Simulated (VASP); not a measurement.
# InSe2 (P4mm) in VASP: further runs

Runs on InSe2. Level: PBEsol. Tasks: single point.

Program: VASP 6.6.1. These are calculated values, not measurements. Logs are shortened: lines on timing, memory, paths and dates and some standing lists are left out, and cuts for length are marked.

### 1 The cell of the first run

Symmetry: P4mm, No. 99, tetragonal system. The conventional cell has a = 3.833 Å, b = 3.833 Å, c = 9.341 Å, α = 90.00°, β = 90.00°, γ = 90.00°. Within 3.9 Å of In (site symmetry 4mm) lie 9 Se at 2.95 to 3.66 Å and 4 In at 3.83 Å. In (site symmetry 4mm) has 5 Se at 2.66 to 2.72 Å within 3.5 Å. Se (site symmetry 4mm) has 5 In at 2.72 to 3.66 Å and 12 Se at 3.68 to 3.93 Å within 4.0 Å. Se (site symmetry 4mm) has 5 In at 2.66 to 2.95 Å within 3.5 Å. Se (site symmetry 2mm) has 4 Se at 2.71 Å and 2 In at 2.96 Å within 3.6 Å.

### 2 Single point, PBEsol

Contents of INCAR:

```
  ALGO = Normal
  EDIFF = 1E-6
  ENCUT = 520
  GGA = PS
  ISIF = 2
  ISMEAR = 0
  LASPH = True
  LCHARG = False
  LREAL = False
  LWAVE = False
  NBANDS = 34
  NELM = 60
  PREC = Accurate
  SIGMA = 0.15
```

Contents of KPOINTS:

```
k-points
0
Gamma
  12 12 6
```

Contents of POSCAR:

```
InSe2
1.0
    3.8327851421      0.0000000000      0.0000000000
    0.0000000000      3.8327851421      0.0000000000
    0.0000000000      0.0000000000      9.3405132186
In Se
2 4
Direct
    0.0000000000      0.5000000000      0.7586451262
    0.5000000000      0.0000000000      0.3484153722
    0.0000000000      0.5000000000      0.3669879169
    0.5000000000      0.0000000000      0.6330120831
    0.0000000000      0.0000000000      0.0000000000
    0.5000000000      0.5000000000      0.0000000000
```

Potentials or basis: VASP PAW PBE potentials, release 64 (In_d, Se).

Command:

```sh
$ cat potpaw_PBE.64/In_d/POTCAR potpaw_PBE.64/Se/POTCAR > POTCAR
$ mpirun -np 1 vasp_std > vasp.out
```

OUTCAR:

```text
EDIFF = 1E-6
   ENCUT = 520
   GGA = PS
   ISIF = 2
   ISMEAR = 0
   LASPH = True
   LREAL = False
   NELM = 60
   PREC = Accurate

 ion  position               nearest neighbor table
   1  0.000  0.500  0.759-   4 2.95   4 2.95   4 2.95   4 2.95   5 2.96   6 2.96   6 2.96   5 2.96

   2  0.500  0.000  0.348-   4 2.66   3 2.72   3 2.72   3 2.72   3 2.72
   3  0.000  0.500  0.367-   2 2.72   2 2.72   2 2.72   2 2.72
   4  0.500  0.000  0.633-   2 2.66   1 2.95   1 2.95   1 2.95   1 2.95
   5  0.000  0.000  0.000-   6 2.71   6 2.71   6 2.71   6 2.71   1 2.96   1 2.96
   6  0.500  0.500  0.000-   5 2.71   5 2.71   5 2.71   5 2.71   1 2.96   1 2.96

  LATTYP: Found a simple tetragonal cell.
 ALAT       =     3.8327851421
 C/A-ratio  =     2.4370041295

  Lattice vectors:

 A1 = (   3.8327851421,   0.0000000000,   0.0000000000)
 A2 = (   0.0000000000,   3.8327851421,   0.0000000000)
 A3 = (   0.0000000000,   0.0000000000,   9.3405132186)

Analysis of symmetry for initial positions (statically):
=====================================================================
 Subroutine PRICEL returns:
 Original cell was already a primitive cell.

 Routine SETGRP: Setting up the symmetry group for a
 simple tetragonal supercell.

 Subroutine GETGRP returns: Found  8 space group operations
 (whereof  4 operations were pure point group operations)
 out of a pool of 16 trial point group operations.

The static configuration has the point symmetry C_2v.
 The point group associated with its full space group is C_4v.

Analysis of symmetry for dynamics (positions and initial velocities):
=====================================================================
 Subroutine PRICEL returns:
 Original cell was already a primitive cell.

 Routine SETGRP: Setting up the symmetry group for a
 simple tetragonal supercell.

 Subroutine GETGRP returns: Found  8 space group operations
 (whereof  4 operations were pure point group operations)
 out of a pool of 16 trial point group operations.

The dynamic configuration has the point symmetry C_2v.
 The point group associated with its full space group is C_4v.

 Subroutine INISYM returns: Found  8 space group operations
 (whereof  4 operations are pure point group operations),
 and found     1 'primitive' translations

----------------------------------------------------------------------------------------

                                     Primitive cell

  volume of cell :     137.2144

  direct lattice vectors                    reciprocal lattice vectors
     3.832785142  0.000000000  0.000000000     0.260906877  0.000000000  0.000000000
     0.000000000  3.832785142  0.000000000     0.000000000  0.260906877  0.000000000
     0.000000000  0.000000000  9.340513219     0.000000000  0.000000000  0.107060498

  length of vectors
     3.832785142  3.832785142  9.340513219     0.260906877  0.260906877  0.107060498

  position of ions in fractional coordinates (direct lattice)
     0.000000000  0.500000000  0.758645126
     0.500000000  0.000000000  0.348415372
     0.000000000  0.500000000  0.366987917
     0.500000000  0.000000000  0.633012083
     0.000000000  0.000000000  0.000000000
     0.500000000  0.500000000  0.000000000

  ion indices of the primitive-cell ions
   primitive index   ion index
                 1           1
                 2           2
                 3           3
                 4           4
                 5           5
                 6           6

----------------------------------------------------------------------------------------

 KPOINTS: k-points

Automatic generation of k-mesh.
 Grid dimensions read from file:
 generate k-points for:   12   12    6

 Generating k-lattice:

  Cartesian coordinates                     Fractional coordinates (reciprocal lattice)
     0.021742240  0.000000000  0.000000000     0.083333333  0.000000000  0.000000000
     0.000000000  0.021742240  0.000000000     0.000000000  0.083333333  0.000000000
     0.000000000  0.000000000  0.017843416     0.000000000  0.000000000  0.166666667

  Length of vectors
     0.021742240  0.021742240  0.017843416

  Shift w.r.t. Gamma in fractional coordinates (k-lattice)
     0.000000000  0.000000000  0.000000000

 Subroutine IBZKPT returns following result:
 ===========================================

 Found    112 irreducible k-points:

 Following reciprocal coordinates:
            Coordinates               Weight
  0.000000  0.000000  0.000000      1.000000
  0.083333  0.000000  0.000000      4.000000
  0.166667  0.000000  0.000000      4.000000
  0.250000  0.000000  0.000000      4.000000
  0.333333  0.000000  0.000000      4.000000
  0.416667  0.000000  0.000000      4.000000
[... 16 lines left out ...]
  0.333333  0.333333  0.000000      4.000000
  0.416667  0.333333  0.000000      8.000000
 [... further k-points ...]
   k-points           NKPTS =    112   k-points in BZ     NKDIM =    112   number of bands    NBANDS=     34
   number of dos      NEDOS =    301   number of ions     NIONS =      6
   total plane-waves  NPLWV =  63000
   dimension x,y,z NGX =    30 NGY =   30 NGZ =   70
   dimension x,y,z NGXF=    60 NGYF=   60 NGZF=  140
   ions per type =               2   4
   NGX,Y,Z   is equivalent  to a cutoff of  13.01, 13.01, 12.46 a.u.
   NGXF,Y,Z  is equivalent  to a cutoff of  26.02, 26.02, 24.92 a.u.
 SYSTEM =  unknown system
   PREC   = accura    normal or accurate (medium, high low for compatibility)
   ISTART =      0    job   : 0-new  1-cont  2-samecut
   ICHARG =      2    charge: 1-file 2-atom 10-const
   ISPIN  =      1    spin polarized calculation?
   LNONCOLLINEAR =      F non collinear calculations
   LSORBIT =      F    spin-orbit coupling
   LASPH  =      T    aspherical Exc in radial PAW
   ENCUT  =  520.0 eV  38.22 Ry    6.18 a.u.   7.13  7.13 17.37*2*pi/ulx,y,z
   NELM   =     60;   NELMIN=  2; NELMDL= -5     # of ELM steps
   EDIFF  = 0.1E-05   stopping-criterion for ELM
   LREAL  =      F    real-space projection
   EDIFFG = 0.1E-04   stopping-criterion for IOM
   NSW    =      0    number of steps for IOM
   IBRION =     -1    ionic relax: 0-MD 1-quasi-New 2-CG
   NFREE  =      0    steps in history (QN), initial steepest desc. (CG)
   ISIF   =      2    stress and relaxation
   ISYM   =      2    0-nonsym 1-usesym 2-fastsym
   POTIM  = 0.5000    time-step for ionic-motion
   TEBEG  =    0.0;   TEEND  =   0.0 temperature during run
   PSTRESS=    0.0 pullay stress
   NELECT =      50.0000    total number of electrons
   NUPDOWN=      -1.0000    fix difference up-down
   EMIN   =  10.00;   EMAX   =-10.00  energy-range for DOS
   EFERMI =   0.00;   METHOD = LEGACY
   ISMEAR =     0;   SIGMA  =   0.15  broadening in eV -4-tet -1-fermi 0-gaus
   EFERMI_NEDOS =   21; number of points for ismear=-14 and -15
   IALGO  =     38    algorithm
   IMIX   =      4    mixing-type and parameters
     AMIX     =   0.40;   BMIX     =  1.00
     AMIX_MAG =   1.60;   BMIX_MAG =  1.00
  volume/ion in A,a.u.               =      22.87       154.33
  Fermi-wavevector in a.u.,A,eV,Ry     =   1.169315  2.209685 18.603220  1.367298
  Thomas-Fermi vector in A             =   2.305790
   LORBIT       =      0    0 simple, 1 ext, 2 COOP (PROOUT), +10 PAW based schemes
   GGA     = PS    functional components
   LHFCALC =     F    Hartree Fock is set to
   AEXX    =    0.0000 exact exchange contribution
   IVDW    =     0    specifies the selected vdW correction
   LEPSILON=     F    determine dielectric tensor
   LRPA    =     F    only Hartree local field effects (RPA)
 non-spin polarized calculation
 Gauss-broadening in eV      SIGMA  =   0.15
  energy-cutoff  :      520.00
  volume of cell :      137.21
 maximum number of plane-waves:      3724
 NGX is ok and might be reduce to    30

 number of electron      49.9999989 magnetization

 Free energy of the ion-electron system (eV)
  ---------------------------------------------------
  ext. energy  EPLUGINS =         0.00000000
  ---------------------------------------------------
  free energy    TOTEN  =       -22.52263911 eV

  energy without entropy =      -22.50185603  energy(sigma->0) =      -22.51224757

 E-fermi :   5.5198     XC(G=0): -10.2973

 val. band max:        5.5176146330   @ k =   0.3333   0.0000   0.0000
 cond. band min:       5.5219283645   @ k =   0.3333   0.0000   0.3333
 fundamental gap:      0.0043137315
 Fermi energy:         5.5197591126

 k-point     1 :       0.0000    0.0000    0.0000
  band No.  band energies     occupation
      1     -10.1998      2.00000
      2      -9.3528      2.00000
      3      -8.9480      2.00000
      4      -8.9060      2.00000
      5      -8.8335      2.00000
      6      -8.8335      2.00000
[... 26 lines left out ...]
     33      11.1566      0.00000
     34      11.1566      0.00000

 k-point     2 :       0.0833    0.0000    0.0000
  band No.  band energies     occupation
      1     -10.1433      2.00000
      2      -9.3310      2.00000
      3      -8.9430      2.00000
      4      -8.9132      2.00000
      5      -8.8374      2.00000
      6      -8.8331      2.00000
[... 26 lines left out ...]
     33      11.1129      0.00000
     34      11.3481      0.00000

 k-point     3 :       0.1667    0.0000    0.0000
  band No.  band energies     occupation
      1      -9.9764      2.00000
      2      -9.2731      2.00000
      3      -8.9328      2.00000
      4      -8.9289      2.00000
      5      -8.8478      2.00000
      6      -8.8321      2.00000
[... 26 lines left out ...]
     33      10.9531      0.00000
     34      11.6190      0.00000

 k-point     4 :       0.2500    0.0000    0.0000
  band No.  band energies     occupation
      1      -9.7094      2.00000
      2      -9.1989      2.00000
      3      -8.9592      2.00000
      4      -8.9091      2.00000
      5      -8.8619      2.00000
      6      -8.8308      2.00000
[... 26 lines left out ...]
     33      11.2131      0.00000
     34      11.8766      0.00000

 k-point     5 :       0.3333    0.0000    0.0000
  band No.  band energies     occupation
      1      -9.3764      2.00000
      2      -9.1328      2.00000
      3      -8.9852      2.00000
      4      -8.8904      2.00000
      5      -8.8749      2.00000
      6      -8.8348      2.00000
[... 621 lines left out ...]
 k-point    22 :       0.5000    0.2500    0.0000
  band No.  band energies     occupation
      1      -9.3342      2.00000
      2      -9.0629      2.00000
      3      -8.9455      2.00000
      4      -8.8943      2.00000
      5      -8.8542      2.00000
      6      -8.8461      2.00000
[... 26 lines left out ...]
     33      11.5718      0.00000
     34      12.0273      0.00000

 k-point    23 :       0.3333    0.3333    0.0000
  band No.  band energies     occupation
      1      -9.3716      2.00000
      2      -9.0611      2.00000
      3      -9.0111      2.00000
      4      -8.8762      2.00000
      5      -8.8604      2.00000
      6      -8.8414      2.00000
[... 26 lines left out ...]
     33      11.5862      0.00000
     34      13.2257      0.00000

 k-point    24 :       0.4167    0.3333    0.0000
  band No.  band energies     occupation
      1      -9.4295      2.00000
      2      -9.0604      2.00000
      3      -8.9525      2.00000
      4      -8.8916      2.00000
      5      -8.8595      2.00000
      6      -8.8498      2.00000
[... 26 lines left out ...]
     33      12.1161      0.00000
     34      12.9863      0.00000

 [... further k-points ...]

------------------------ aborting loop because EDIFF is reached ----------------------------------------

  FORCE on cell =-STRESS in cart. coord.  units (eV):
  Direction    XX          YY          ZZ          XY          YZ          ZX
  --------------------------------------------------------------------------------------
  -------------------------------------------------------------------------------------
  Total        1.1969164      1.1969164      2.7318871      0.0000000      0.0000000      0.0000000
  in kB       13.9757371     13.9757371     31.8987480      0.0000000      0.0000000      0.0000000
  external PRESSURE =      19.9500741 kB  Pullay stress =       0.0000000 kB

 VOLUME and BASIS-vectors are now :
 -----------------------------------------------------------------------------
  energy-cutoff  :      520.00
  volume of cell :      137.21
      direct lattice vectors                 reciprocal lattice vectors
     3.832785142  0.000000000  0.000000000     0.260906877  0.000000000  0.000000000
     0.000000000  3.832785142  0.000000000     0.000000000  0.260906877  0.000000000
     0.000000000  0.000000000  9.340513219     0.000000000  0.000000000  0.107060498

 POSITION                                       TOTAL-FORCE (eV/Angst)
 -----------------------------------------------------------------------------------
      0.00000      1.91639      7.08613         0.000000      0.000000     -1.115876
      1.91639      0.00000      3.25438         0.000000      0.000000     -0.333092
      0.00000      1.91639      3.42786         0.000000      0.000000     -0.308241
      1.91639      0.00000      5.91266         0.000000      0.000000      1.176432
      0.00000      0.00000      0.00000         0.000000      0.000000      0.290388
      1.91639      1.91639      0.00000         0.000000      0.000000      0.290388
 -----------------------------------------------------------------------------------
    total drift:                                0.000000      0.000000     -0.000962

  FREE ENERGIE OF THE ION-ELECTRON SYSTEM (eV)
  ---------------------------------------------------
  free  energy   TOTEN  =       -22.5226391065 eV

  energy  without entropy=      -22.5018560310  energy(sigma->0) =      -22.51224757
```

Run time: 16 min. Hardware: 1 thread of Intel Xeon 8259CL, shared host; peak memory 0.53 GiB.

Results:

| Property | Result |
| --- | --- |
| Free energy | -22.5226 eV |
| Pressure | 2.0 GPa |
| Largest force | 1.176 eV/Å |
| Band gap on the k mesh | zero (bands 25 and 26 overlap by 1.86 eV) |

Forces in eV/Å, atoms in the order of the input:
```
In   0.000  0.000 -1.116
In   0.000  0.000 -0.333
Se   0.000  0.000 -0.308
Se   0.000  0.000  1.176
Se   0.000  0.000  0.290
Se   0.000  0.000  0.290
```

Caveat: the cell differs from its parent crystal (all In atoms moved -0.500 Å, as atom 1 towards its neighbour atom 3 (Se) at 3.158 Å); the PAW data sets were made with another functional, which shifts forces and pressure a little; spin-orbit coupling is left out, which moves the levels of the heavy elements.

(Continued in part 2 of 3.)

The gap in the log of VASP goes by the Fermi energy; the results here count the filled bands.